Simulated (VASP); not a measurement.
Runs of VASP 6.6.1 on ZnSe. The structure is that of space group F-43m (No. 216), or close to it. The cells are those of the table. 

| task | level | potentials or basis | spin | cell | k mesh | cutoff (eV) | smearing | gap on the mesh (eV) | pressure (GPa) | moment (μB) | largest force (eV/Å) |
| --- | --- | --- | --- | --- | --- | --- | --- | --- | --- | --- | --- |
| relaxation of the atoms | PBE | VASP PAW PBE potentials, release 64 (Zn, Se) | off | atoms relaxed from a = 4.006 Å, angles 60.0°, 2 atoms | 2 × 2 × 2 | 450 | gaussian 0.1 eV | 1.17 | 8.2 | - | - |
| single point | PBEsol | VASP PAW PBE potentials, release 64 (Zn, Se) | off | a = 4.059, b = 4.049, c = 4.026 Å, angles 59.8, 60.5, 59.4°, 2 atoms | 4 × 4 × 4 | 500 | fermi-dirac 0.0064 eV | (b) | -2.0 | - | 0.04 |
| single point | LDA | VASP PAW LDA potentials, release 64 (Zn, Se) | non-collinear, zero start, SOC | a = 4.006 Å, angles 60.0°, 2 atoms | 4 × 4 × 4 | 500 | gaussian 0.1 eV | - | (a) | 0.00 | - |
| single point | PBE | VASP PAW PBE potentials, release 64 (Zn, Se) | non-collinear, zero start, SOC | a = 4.006 Å, angles 60.0°, 2 atoms | 4 × 4 × 4 | 500 | gaussian 0.1 eV | - | 2.8 | 0.00 | - |
| single point | PBE | VASP PAW PBE potentials, release 64 (Zn, Se) | off | a = 4.018, b = 4.027, c = 3.934 Å, angles 60.8, 59.6, 59.4°, 2 atoms | 4 × 4 × 4 | 500 | gaussian 0.1 eV | 1.25 | 3.7 | - | 0.14 |

Problem. Estimate the missing entries.

Solution. (a) -2.6; (b) 1.02.

Caveats: all runs use coarse meshes; the relaxation stopped at its first step, so nothing moved (at least some runs); the PAW data sets were made with another functional, which shifts forces and pressure a little (at least some runs).

A k mesh can miss the band edges, and rows without SOC leave out spin-orbit coupling on Se.

Wall-clock times with 2 atoms in the input: PBE relaxation, 4.5 s; PBEsol single point, 21 s; PBE single point, 23 s; LDA single point with spin-orbit coupling, 30 s; PBE single point with spin-orbit coupling, 33 s. They ran on one MPI rank of AMD EPYC 7R43 (Zen 3). Launch command of the longest: `mpirun -np 1 vasp_ncl > vasp.out`. The times give a sense of scale, and aren't a controlled comparison. The hosts were shared with other jobs.
